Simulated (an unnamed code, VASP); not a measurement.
# HfGa2As2 in VASP and in the unnamed code

```
CELL_PARAMETERS angstrom
4.56362 0.00000 0.00000
-2.28181 3.95221 0.00000
0.00000 0.00000 5.59095
ATOMIC_POSITIONS crystal
Hf 0.00000 0.00000 0.07854
Ga 0.33333 0.66667 0.78859
Ga 0.66667 0.33333 0.78859
As 0.33333 0.66667 0.31295
As 0.66667 0.33333 0.31295
```

Alike in both runs: functional PBE; k mesh 6 × 6 × 4; occupations gaussian, width 0.1 eV; no spin polarisation.

The unnamed code relaxed the structure, and its values are those at the end. VASP's run is a single point on that final structure, the one shown.

```csv
,VASP,unnamed code
version,VASP 6.6.1,unnamed code
potentials or method,"VASP PAW PBE potentials, release 64 (Hf_pv, Ga_d, As)","scalar-relativistic, plane waves, PAW"
plane-wave cutoff (eV),520,420
valence electrons in the cell,46,82
```

The unnamed code gave:

* gap on the k mesh at the Fermi level (eV): none
* pressure (GPa): 0.0
* rms of the force components (eV/Å): 0.011

Task: Estimate VASP's values.

Result: gap on the k mesh at the Fermi level (eV): none; pressure (GPa): 0.0; rms of the force components (eV/Å): 0.015.

A gap of «none» marks a metal or a gap that the smearing closes. VASP's potentials hold 46 valence electrons a cell and the unnamed code's 82, so a difference there can come from the potentials and not from the codes.

Neither program's run includes spin-orbit coupling.

Cost of the runs:

|  | VASP | unnamed code |
| --- | --- | --- |
| wall time | not given | 44 s |
| run on | 1 core | 1 thread |
| processor | AMD EPYC 9R45 (Zen 5) | Intel Xeon 6975P-C (Granite Rapids) |
| launch command | `mpirun -np 1 vasp_std > vasp.out` | `dft run input.yaml --threads 1 --pin off --max-ram 2560MiB --backend cpu --events-out ev --progress --plain --runs-dir out` |

Each run was timed once on a host shared with other jobs, which can slow it. The unnamed code's time covers its whole relaxation, of 8 steps. The unnamed code was a development build.
